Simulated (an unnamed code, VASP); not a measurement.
**P: VASP beside the unnamed code**

```
P
1.0
     1.64774   -5.46504    0.00000
     1.64774    5.46504    0.00000
     0.00000    0.00000    4.54364
P
4
Direct
  0.90414 0.09586 0.58882
  0.09586 0.90414 0.41118
  0.59586 0.40414 0.08882
  0.40414 0.59586 0.91118
```

Alike in both runs: task relaxation of cell and atoms; functional revPBE; dispersion D4; k mesh 8 × 8 × 6; occupations fermi-dirac, width 0.05 eV; no spin polarisation.

|  | VASP | unnamed code |
| --- | --- | --- |
| version | VASP 6.6.1 | unnamed code |
| potentials or method | VASP PAW PBE potentials, release 64 (P) | unnamed-code PAW |
| plane-wave cutoff (eV) | 600 | 420 |
| valence electrons in the cell | 20 | 20 |

```tsv
	VASP	unnamed code	unnamed code less VASP
relaxed volume (Å³/atom)	15.83	15.83	-0.001
relaxed length of the cell vector where the two differ most in proportion (Å)	3.821	3.812	-0.0089
```

VASP's potentials were made for PBE, not for revPBE.

Noted on VASP's run: the volume moved by over 15 %. Noted on the unnamed code's run: the volume moved by over 15 %; the plane-wave basis is chosen anew once the cell has moved, so the energies of steps on either side of that aren't comparable.

Cost of the runs:

|  | VASP | unnamed code |
| --- | --- | --- |
| wall time | not given | 43 s |
| run on | 1 core | 2 threads |
| processor | Intel Xeon Platinum 8259CL (Skylake/Cascade Lake) | Intel Xeon at 2.5 GHz (Skylake/Cascade Lake) |
| launch command | `mpirun -np 1 vasp_std > vasp.out` | `dft run input.yaml --threads 2 --pin off --max-ram 5632MiB --backend cpu --events-out ev --progress --plain --runs-dir out` |

Each run was timed once on a host shared with other jobs, which can slow it. The unnamed code's time covers its whole relaxation, of 10 steps. The unnamed code was a development build. These times show the scale of the cost.
